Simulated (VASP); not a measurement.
Be3Se2O, 6 atoms in the cell. The structure is tetragonal, space group P-4m2 (No. 115). The conventional cell has a = 4.117 Å, b = 4.117 Å, c = 5.863 Å, α = 90.00°, β = 90.00°, γ = 90.00°. Be (site symmetry -4m2) has 4 Se at 2.59 Å and 6 Be at 2.91 to 2.93 Å within 3.4 Å. Be (site symmetry -4m2) has 4 Se at 2.59 Å and 4 Be at 2.91 Å and 2 O at 2.93 Å within 3.4 Å. Be (site symmetry -4m2) has 4 Se at 2.47 Å and 4 O at 2.91 Å and 2 Be at 2.93 Å within 3.3 Å. Se (site symmetry 2mm) has 6 Be at 2.47 to 2.59 Å and 2 O at 2.47 Å within 3.3 Å. O (site symmetry -4m2) has 4 Se at 2.47 Å and 6 Be at 2.91 to 2.93 Å within 3.3 Å. The cell was generated, and may not be a known phase.

```yaml
Program: VASP 6.6.1
Task: relaxation of cell and atoms
Functional: PBE
Potentials_or_basis: VASP PAW PBE potentials, release 64 (Be, Se, O)
Cutoff: 600 eV
k_mesh: 3 × 3 × 2
Occupations: gaussian, width 0.15 eV
Spin: no spin polarisation
Dipole_correction: no
Further_INCAR_settings: ALGO = Normal; EDIFF = 1e-07; IBRION = 2; EDIFFG = -0.08; NSW = 36; ISIF = 3
```

Potentials or basis: VASP PAW PBE potentials, release 64 (Be, Se, O).

Run with:

```console
$ cat potpaw_PBE.64/Be/POTCAR potpaw_PBE.64/Se/POTCAR potpaw_PBE.64/O/POTCAR > POTCAR
$ mpirun -np 1 vasp_std > vasp.out
```

Hardware: 1 thread of Intel(R) Xeon(R) Processor (Emerald Rapids), on a shared host.

**Question.** How long does it take, and how much memory?

**Answer.** Run time: 4 min on 1 thread of Intel(R) Xeon(R) Processor (Emerald Rapids), with other jobs on the host, peak memory 0.26 GiB. Counts: scf iterations 220, k points 6, ion steps 20.
